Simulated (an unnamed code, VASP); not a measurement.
# One calculation of Ti3AlN4, two programs

```xyz
8
Lattice="2.9737 0.0000 0.0000 0.0000 2.9737 0.0000 0.0000 0.0000 8.4631" Properties=species:S:1:pos:R:3 pbc="T T T"
Ti    0.0000    0.0000    0.0000
Ti    1.4868    1.4868    2.0541
Ti    1.4868    1.4868    6.4091
Al    0.0000    0.0000    4.2316
N     0.0000    0.0000    2.1972
N     1.4868    1.4868    4.2316
N     0.0000    0.0000    6.2659
N     1.4868    1.4868    0.0000
```

Alike in both runs: functional PBE; k mesh 12 × 12 × 6; occupations gaussian, width 0.1 eV; no spin polarisation.

The unnamed code relaxed the structure, and its values are those at the end. VASP's run is a single point on that final structure, the one shown.

|  | VASP | unnamed code |
| --- | --- | --- |
| version | VASP 6.6.1 | unnamed code |
| potentials or method | VASP PAW PBE potentials, release 64 (Ti_sv, Al, N), cutoff 520 eV | scalar-relativistic, plane waves, PAW |
| valence electrons in the cell | 59 | 59 |

|  | VASP | unnamed code | unnamed code less VASP |
| --- | --- | --- | --- |
| gap on the k mesh at the Fermi level (eV) | none | none | - |
| pressure (GPa) | 0.3 | 0.0 | -0.27 |
| rms of the force components (eV/Å) | 0.005 | 0.000 | -0.0050 |

A gap of «none» marks a metal or a gap that the smearing closes. With one functional, cell and mesh, what is left measures potentials, basis and numerics.

Time and hardware:

- unnamed code: 39 s of wall time on 1 thread of an Intel Xeon 6975P-C (Granite Rapids), started by `dft run input.yaml --threads 1 --pin off --max-ram 2560MiB --backend cpu --events-out ev --progress --plain --runs-dir out`.

Each time is that of a single run on a shared host, so it is rough. The unnamed code's time covers its whole relaxation, of 4 steps. The unnamed code was a development build.
